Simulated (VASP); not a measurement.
# KBr (Fm-3m) in VASP: a series of runs

The runs below take KBr through relaxation of cell and atoms, single point, with PBEsol.

Program: VASP 6.6.1. These are calculated values, not measurements. Logs are shortened: lines on timing, memory, paths and dates and some standing lists are left out, and cuts for length are marked.

### 1 The cell of the first run

It takes space group Fm-3m (No. 225, cubic). Conventional cell: a = 6.549 Å, b = 6.549 Å, c = 6.549 Å, α = 90.00°, β = 90.00°, γ = 90.00°. Within 4.3 Å of K (site symmetry m-3m) lie 6 Br at 3.27 Å. Br (site symmetry m-3m) has 6 K at 3.27 Å within 4.3 Å.

### 2 Relaxation of cell and atoms, PBEsol, target pressure 10 GPa, at which the enthalpy is minimised

File INCAR:

```
SYSTEM = KBr
ALGO = Normal
EDIFF = 1E-7
EDIFFG = -0.002
ENCUT = 600
GGA = PS
IBRION = 2
ISIF = 3
ISMEAR = 0
LASPH = .TRUE.
LCHARG = .FALSE.
LREAL = .FALSE.
LWAVE = .FALSE.
NELM = 80
NSW = 100
PREC = Accurate
PSTRESS = 100.0
SIGMA = 0.01
```

File KPOINTS:

```
k-points
0
G
  6 6 6
  0 0 0
```

File POSCAR:

```
KBr
1.0
    0.0000000000      3.2745238013      3.2745238013
    3.2745238013      0.0000000000      3.2745238013
    3.2745238013      3.2745238013      0.0000000000
K Br
1 1
Direct
    0.0000000000      0.0000000000      0.0000000000
    0.5000000000      0.5000000000      0.5000000000
```

Potentials or basis: VASP PAW PBE potentials, release 64 (K_sv, Br).

Launch:

```
> cat potpaw_PBE.64/K_sv/POTCAR potpaw_PBE.64/Br/POTCAR > POTCAR
> mpirun -np 1 vasp_std > vasp.out
```

OUTCAR:

```text
SYSTEM = KBr
   EDIFF = 1E-7
   EDIFFG = -0.002
   ENCUT = 600
   GGA = PS
   IBRION = 2
   ISIF = 3
   ISMEAR = 0
   LASPH = .TRUE.
   LREAL = .FALSE.
   NELM = 80
   NSW = 100
   PREC = Accurate
   PSTRESS = 100.0

 ion  position               nearest neighbor table
   1  0.000  0.000  0.000-   2 3.27   2 3.27   2 3.27   2 3.27   2 3.27   2 3.27
   2  0.500  0.500  0.500-   1 3.27   1 3.27   1 3.27   1 3.27   1 3.27   1 3.27

  LATTYP: Found a face centered cubic cell.
 ALAT       =     6.5490476026

  Lattice vectors:

 A1 = (   0.0000000000,   3.2745238013,   3.2745238013)
 A2 = (   3.2745238013,   0.0000000000,   3.2745238013)
 A3 = (   3.2745238013,   3.2745238013,   0.0000000000)

Analysis of symmetry for initial positions (statically):
=====================================================================
 Subroutine PRICEL returns:
 Original cell was already a primitive cell.

 Routine SETGRP: Setting up the symmetry group for a
 face centered cubic supercell.

 Subroutine GETGRP returns: Found 48 space group operations
 (whereof 48 operations were pure point group operations)
 out of a pool of 48 trial point group operations.

The static configuration has the point symmetry O_h .

Analysis of symmetry for dynamics (positions and initial velocities):
=====================================================================
 Subroutine PRICEL returns:
 Original cell was already a primitive cell.

 Routine SETGRP: Setting up the symmetry group for a
 face centered cubic supercell.

 Subroutine GETGRP returns: Found 48 space group operations
 (whereof 48 operations were pure point group operations)
 out of a pool of 48 trial point group operations.

The dynamic configuration has the point symmetry O_h .

 Subroutine INISYM returns: Found 48 space group operations
 (whereof 48 operations are pure point group operations),
 and found     1 'primitive' translations

----------------------------------------------------------------------------------------

                                     Primitive cell

  volume of cell :      70.2222

  direct lattice vectors                    reciprocal lattice vectors
     0.000000000  3.274523801  3.274523801    -0.152693958  0.152693958  0.152693958
     3.274523801  0.000000000  3.274523801     0.152693958 -0.152693958  0.152693958
     3.274523801  3.274523801  0.000000000     0.152693958  0.152693958 -0.152693958

  length of vectors
     4.630875970  4.630875970  4.630875970     0.264473693  0.264473693  0.264473693

  position of ions in fractional coordinates (direct lattice)
     0.000000000  0.000000000  0.000000000
     0.500000000  0.500000000  0.500000000

  ion indices of the primitive-cell ions
   primitive index   ion index
                 1           1
                 2           2

----------------------------------------------------------------------------------------

 KPOINTS: k-points

Automatic generation of k-mesh.
 Grid dimensions read from file:
 generate k-points for:    6    6    6

 Generating k-lattice:

  Cartesian coordinates                     Fractional coordinates (reciprocal lattice)
    -0.025448993  0.025448993  0.025448993     0.166666667  0.000000000  0.000000000
     0.025448993 -0.025448993  0.025448993     0.000000000  0.166666667  0.000000000
     0.025448993  0.025448993 -0.025448993     0.000000000  0.000000000  0.166666667

  Length of vectors
     0.044078949  0.044078949  0.044078949

  Shift w.r.t. Gamma in fractional coordinates (k-lattice)
     0.000000000  0.000000000  0.000000000

 Subroutine IBZKPT returns following result:
 ===========================================

 Found     16 irreducible k-points:

 Following reciprocal coordinates:
            Coordinates               Weight
  0.000000  0.000000  0.000000      1.000000
  0.166667  0.000000  0.000000      8.000000
  0.333333  0.000000  0.000000      8.000000
  0.500000  0.000000  0.000000      4.000000
  0.166667  0.166667  0.000000      6.000000
  0.333333  0.166667  0.000000     24.000000
[... 8 lines left out ...]
 -0.333333  0.333333  0.166667     24.000000
 -0.333333  0.500000  0.166667     12.000000
   k-points           NKPTS =     16   k-points in BZ     NKDIM =     16   number of bands    NBANDS=     12
   number of dos      NEDOS =    301   number of ions     NIONS =      2
   total plane-waves  NPLWV =  64000
   dimension x,y,z NGX =    40 NGY =   40 NGZ =   40
   dimension x,y,z NGXF=    80 NGYF=   80 NGZF=   80
   ions per type =               1   1
   NGX,Y,Z   is equivalent  to a cutoff of  14.36, 14.36, 14.36 a.u.
   NGXF,Y,Z  is equivalent  to a cutoff of  28.72, 28.72, 28.72 a.u.
 SYSTEM =  KBr
   PREC   = accura    normal or accurate (medium, high low for compatibility)
   ISTART =      0    job   : 0-new  1-cont  2-samecut
   ICHARG =      2    charge: 1-file 2-atom 10-const
   ISPIN  =      1    spin polarized calculation?
   LNONCOLLINEAR =      F non collinear calculations
   LSORBIT =      F    spin-orbit coupling
   LASPH  =      T    aspherical Exc in radial PAW
   ENCUT  =  600.0 eV  44.10 Ry    6.64 a.u.   9.25  9.25  9.25*2*pi/ulx,y,z
   NELM   =     80;   NELMIN=  2; NELMDL= -5     # of ELM steps
   EDIFF  = 0.1E-06   stopping-criterion for ELM
   LREAL  =      F    real-space projection
   EDIFFG = -.2E-02   stopping-criterion for IOM
   NSW    =    100    number of steps for IOM
   IBRION =      2    ionic relax: 0-MD 1-quasi-New 2-CG
   NFREE  =      1    steps in history (QN), initial steepest desc. (CG)
   ISIF   =      3    stress and relaxation
   ISYM   =      2    0-nonsym 1-usesym 2-fastsym
   POTIM  = 0.5000    time-step for ionic-motion
   TEBEG  =    0.0;   TEEND  =   0.0 temperature during run
   PSTRESS=  100.0 pullay stress
   NELECT =      16.0000    total number of electrons
   NUPDOWN=      -1.0000    fix difference up-down
   EMIN   =  10.00;   EMAX   =-10.00  energy-range for DOS
   EFERMI =   0.00;   METHOD = LEGACY
   ISMEAR =     0;   SIGMA  =   0.01  broadening in eV -4-tet -1-fermi 0-gaus
   EFERMI_NEDOS =   21; number of points for ismear=-14 and -15
   IALGO  =     38    algorithm
   IMIX   =      4    mixing-type and parameters
     AMIX     =   0.40;   BMIX     =  1.00
     AMIX_MAG =   1.60;   BMIX_MAG =  1.00
  volume/ion in A,a.u.               =      35.11       236.94
  Fermi-wavevector in a.u.,A,eV,Ry     =   0.999900  1.889537 13.603112  0.999801
  Thomas-Fermi vector in A             =   2.132221
   LORBIT       =      0    0 simple, 1 ext, 2 COOP (PROOUT), +10 PAW based schemes
   GGA     = PS    functional components
   LHFCALC =     F    Hartree Fock is set to
   AEXX    =    0.0000 exact exchange contribution
   IVDW    =     0    specifies the selected vdW correction
   LEPSILON=     F    determine dielectric tensor
   LRPA    =     F    only Hartree local field effects (RPA)
 conjugate gradient relaxation of ions
 non-spin polarized calculation
 Gauss-broadening in eV      SIGMA  =   0.01
  energy-cutoff  :      600.00
  volume of cell :       70.22
 maximum number of plane-waves:      2397
 NGX is ok and might be reduce to    40

--------------------------------------- Ionic step        1  -------------------------------------------

 number of electron      16.0000001 magnetization

 Free energy of the ion-electron system (eV)
  ---------------------------------------------------
  ext. energy  EPLUGINS =         0.00000000
  ---------------------------------------------------
  free energy    TOTEN  =        -6.45990538 eV

  energy without entropy =       -6.45990538  energy(sigma->0) =       -6.45990538

------------------------ aborting loop because EDIFF is reached ----------------------------------------

  FORCE on cell =-STRESS in cart. coord.  units (eV):
  Direction    XX          YY          ZZ          XY          YZ          ZX
  --------------------------------------------------------------------------------------
  -------------------------------------------------------------------------------------
  Total        0.0305754      0.0305754      0.0305754      0.0000000     -0.0000000      0.0000000
  in kB        0.6976023      0.6976023      0.6976023      0.0000000     -0.0000000      0.0000000
  external PRESSURE =     -99.3023977 kB  Pullay stress =     100.0000000 kB
[... 23 lines left out ...]
  enthalpy is  TOTEN    =        -2.0769821045 eV   P V=        4.3829232706

--------------------------------------- Ionic step        2  -------------------------------------------

 number of electron      16.0000000 magnetization

 E-fermi :   0.0959     XC(G=0):  -9.1292

 val. band max:        0.0293456101   @ k =   0.0000   0.0000   0.0000
 cond. band min:       4.9745448367   @ k =   0.5000   0.5000   0.0000
 fundamental gap:      4.9451992265
 Fermi energy:         0.0959134905

 k-point     1 :       0.0000    0.0000    0.0000
  band No.  band energies     occupation
      1     -27.0741      2.00000
      2     -12.9067      2.00000
      3     -10.6471      2.00000
      4     -10.6471      2.00000
      5     -10.6471      2.00000
      6       0.0293      2.00000
      7       0.0293      2.00000
      8       0.0293      2.00000
      9       5.4368      0.00000
     10       7.2945      0.00000
     11       7.2945      0.00000
     12       7.2945      0.00000
[... 290 lines left out ...]
  FREE ENERGIE OF THE ION-ELECTRON SYSTEM (eV)
  ---------------------------------------------------
  free  energy   TOTEN  =        -6.0305459899 eV

  energy  without entropy=       -6.0305459899  energy(sigma->0) =       -6.03054599

  enthalpy is  TOTEN    =        -2.7853391989 eV   P V=        3.2452067910

[... ionic steps 4 to 13 ...]

--------------------------------------- Ionic step       14  -------------------------------------------

 number of electron      16.0000000 magnetization

------------------------ aborting loop because EDIFF is reached ----------------------------------------

  FORCE on cell =-STRESS in cart. coord.  units (eV):
  Direction    XX          YY          ZZ          XY          YZ          ZX
  --------------------------------------------------------------------------------------
  -------------------------------------------------------------------------------------
  Total        3.2170146      3.2170146      3.2170146      0.0000000      0.0000000      0.0000000
  in kB       98.8549032     98.8549032     98.8549032      0.0000000      0.0000000      0.0000000
  external PRESSURE =      -1.1450968 kB  Pullay stress =     100.0000000 kB
[... 61 lines left out ...]
  enthalpy is  TOTEN    =        -2.7853382251 eV   P V=        3.2450001328

--------------------------------------- Ionic step       16  -------------------------------------------

 number of electron      16.0000000 magnetization

 Free energy of the ion-electron system (eV)
  ---------------------------------------------------
  ext. energy  EPLUGINS =         0.00000000
  ---------------------------------------------------
  free energy    TOTEN  =        -6.03316712 eV

  energy without entropy =       -6.03316712  energy(sigma->0) =       -6.03316712

 E-fermi :  -0.1094     XC(G=0):  -8.9752

 val. band max:       -0.1865531282   @ k =   0.0000   0.0000   0.0000
 cond. band min:       4.8651961997   @ k =   0.5000   0.5000   0.0000
 fundamental gap:      5.0517493279
 Fermi energy:        -0.1093994905

 k-point     1 :       0.0000    0.0000    0.0000
  band No.  band energies     occupation
      1     -27.3114      2.00000
      2     -13.0469      2.00000
      3     -10.8832      2.00000
      4     -10.8832      2.00000
      5     -10.8832      2.00000
      6      -0.1866      2.00000
      7      -0.1866      2.00000
      8      -0.1866      2.00000
      9       5.0900      0.00000
     10       7.1297      0.00000
     11       7.1297      0.00000
     12       7.1297      0.00000
[... 252 lines left out ...]
  FREE ENERGIE OF THE ION-ELECTRON SYSTEM (eV)
  ---------------------------------------------------
  free  energy   TOTEN  =        -6.0331671222 eV

  energy  without entropy=       -6.0331671222  energy(sigma->0) =       -6.03316712

  enthalpy is  TOTEN    =        -2.7853452140 eV   P V=        3.2478219082

 reached required accuracy - stopping structural energy minimisation
```

Wall time 3.3 min (1 thread of Intel Xeon Platinum 8488C (Sapphire Rapids), shared host); peak memory 0.24 GiB.

What came out:

```yaml
Free_energy: -6.0332 eV
Relaxed_volume: 26.02 Å³/atom
Relaxed_cell: a = 4.191 Å, b = 4.191 Å, c = 4.191 Å, α = 60.00°, β = 60.00°, γ = 60.00°
Space_group_after_relaxing_to_0.1_Å: Fm-3m (No. 225)
Energy_change_on_relaxing_the_run_minimises_the_enthalpy: +213.4 meV/atom
Ionic_steps: 16
Pressure_after_relaxing: 10.0 GPa
Band_gap_on_the_k_mesh: 5.05 eV (least direct gap 5.28 eV)
```

Step by step:
```tsv
step	energy change (eV)	largest force (eV/Å)	pressure (GPa)	volume (Å³)
1	0.0000	0.0000	0.07	70.22
2	0.5426	0.0000	12.04	50.35
3	0.4294	0.0000	10.05	51.99
4	0.4091	0.0000	9.69	52.32
5	0.4096	0.0000	9.69	52.31
6	0.4113	0.0000	9.72	52.29
7	0.4113	0.0000	9.72	52.29
8	0.4113	0.0000	9.72	52.29
9	0.4115	0.0000	9.73	52.28
10	0.4118	0.0000	9.73	52.28
11	0.4123	0.0000	9.74	52.27
12	0.4135	0.0000	9.76	52.25
13	0.4157	0.0000	9.81	52.21
14	0.4203	0.0000	9.89	52.14
15	0.4296	0.0000	10.05	51.99
16	0.4267	0.0000	10.00	52.04
```

Final structure:
```
K Br
1.0
     0.00000    2.96318    2.96318
     2.96318    0.00000    2.96318
     2.96318    2.96318    0.00000
K Br
1 1
Direct
  0.00000 0.00000 0.00000
  0.50000 0.50000 0.50000
```

Levels at points of the mesh, in eV from the valence-band top:
| k point | band 6 | band 7 | band 8 | band 9 | band 10 | band 11 |
| --- | --- | --- | --- | --- | --- | --- |
| (0.00, 0.00, 0.00) | 0.00 | 0.00 | 0.00 | 5.28 | 7.32 | 7.32 |
| (0.50, 0.00, 0.00) | -2.04 | -0.74 | -0.74 | 7.02 | 9.13 | 10.42 |
| (0.50, 0.50, 0.00) | -1.15 | -0.39 | -0.39 | 5.05 | 8.34 | 9.69 |

Caveat: the cell is relaxed towards a set pressure, so the run minimises the enthalpy, not the energy; the volume moved by over 15 % at a fixed basis, so the end points are rough; the PAW data sets were made with another functional, which shifts forces and pressure a little. A k mesh can miss the band edges.

(Part 1 of 3 ends here.)
